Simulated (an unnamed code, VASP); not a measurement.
# Mg3Cd5O8: VASP beside the unnamed code

```
CELL_PARAMETERS angstrom
-4.52199 4.52199 0.00000
-4.52199 0.00000 4.52199
0.02699 4.54898 4.54898
ATOMIC_POSITIONS crystal
Mg 0.00000 0.00000 0.00000
Mg 0.50000 0.00000 0.00000
Mg 0.00000 0.50000 0.00000
Cd 0.00000 0.00000 0.50000
Cd 0.50000 0.50000 0.00000
Cd 0.50000 0.00000 0.50000
Cd 0.00000 0.50000 0.50000
Cd 0.50000 0.50000 0.50000
O 0.74997 0.74997 0.77204
O 0.22803 0.74997 0.77204
O 0.74997 0.22803 0.77204
O 0.75887 0.75887 0.22338
O 0.24113 0.24113 0.77662
O 0.25003 0.77197 0.22796
O 0.77197 0.25003 0.22796
O 0.25003 0.25003 0.22796
```

Alike in both runs: task single point; functional PBEsol; k mesh 9 × 9 × 9; occupations gaussian, width 0.01 eV; no spin polarisation.

|  | VASP | unnamed code |
| --- | --- | --- |
| version | VASP 6.6.1 | unnamed code |
| potentials or method | VASP PAW PBE potentials, release 64 (Mg, Cd, O) | scalar-relativistic, plane waves, PAW |
| plane-wave cutoff (eV) | 520 | 420 |
| valence electrons in the cell | 114 | 178 |

The unnamed code gave:

| Property | Result |
| --- | --- |
| gap on the k mesh at the Fermi level (eV) | 0.17 |
| least direct gap on the mesh (eV) | 0.17 |
| pressure (GPa) | 0.0 |
| rms of the force components (eV/Å) | 0.002 |

Q: Estimate VASP's values.

A: gap on the k mesh at the Fermi level (eV): 0.16; least direct gap on the mesh (eV): 0.16; pressure (GPa): 1.0; rms of the force components (eV/Å): 0.036.

VASP's potentials were made for PBE, not for PBEsol. Atom by atom the forces differ by 0.038 eV/Å (rms over components). With one functional, cell and mesh, what is left measures potentials, basis and numerics. VASP's potentials hold 114 valence electrons a cell and the unnamed code's 178, so a difference there can come from the potentials and not from the codes.

Run times:

|  | VASP | unnamed code |
| --- | --- | --- |
| wall time | not given | 17 s |
| run on | 1 core | 4 threads |
| processor | virtual AMD Turin | Intel Xeon 6975P-C (Granite Rapids) |
| launch command | `mpirun -np 1 vasp_std > vasp.out` | `dft run input.yaml --threads 4 --pin off --max-ram 10240MiB --backend cpu --events-out ev --progress --plain --runs-dir out` |

Each run was timed once on a shared host, so it is rough. A run may also have computed things that aren't shown. The unnamed code was a development build.
